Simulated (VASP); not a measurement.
Crystal: Sn3Te.

```
Te Sn
1.0
     4.87000    0.00000    0.00000
     0.00000    4.87000    0.00000
     0.00000    0.00000    4.87000
Te Sn
1 3
Cartesian
  0.0000 0.0000 0.0000
  0.0000 2.4350 2.4350
  2.4350 0.0000 2.4350
  2.4350 2.4350 0.0000
```

```yaml
Program: VASP 6.6.1
Task: relaxation of cell and atoms
Functional: PBE
Dispersion: D3(BJ)
Potentials_or_basis: VASP PAW PBE potentials, release 64 (Te, Sn_d)
Cutoff: 500 eV
k_mesh: 5 × 5 × 5
Occupations: gaussian, width 0.05 eV
Spin: no spin polarisation
```

At the start: pressure -1.5 GPa; volume 28.88 Å³/atom.

How do energy, volume and symmetry change on relaxing?

Over 3 steps the energy falls by 4.8 meV/atom and the volume is 27.86 Å³/atom (-3.5 %); space group Pm-3m (No. 221, to 0.1 Å) before and after.

Step by step:
```csv
step,energy change (eV),largest force (eV/Å),pressure (GPa),volume (Å³)
1,0.0000,0.0000,-1.47,115.50
2,-0.0189,0.0000,0.13,111.12
3,-0.0190,0.0000,0.00,111.45
```

Final structure:
```cif
data_structure
_symmetry_space_group_name_H-M 'P 1'
_symmetry_Int_Tables_number 1
_cell_length_a 4.8123
_cell_length_b 4.8123
_cell_length_c 4.8123
_cell_angle_alpha 90.000
_cell_angle_beta 90.000
_cell_angle_gamma 90.000
_cell_volume 111.45
loop_
_atom_site_label
_atom_site_type_symbol
_atom_site_fract_x
_atom_site_fract_y
_atom_site_fract_z
_atom_site_occupancy
Te1 Te 0.00000 0.00000 0.00000 1
Sn1 Sn 0.00000 0.50000 0.50000 1
Sn2 Sn 0.50000 0.00000 0.50000 1
Sn3 Sn 0.50000 0.50000 0.00000 1
```

The PBE+D3(BJ) cell relaxation behind this (4 atoms in its input) needed 40 s of wall time on one MPI rank of Intel Xeon 8481C. Command: `mpirun -np 1 vasp_std > vasp.out`. The host was shared with other jobs.
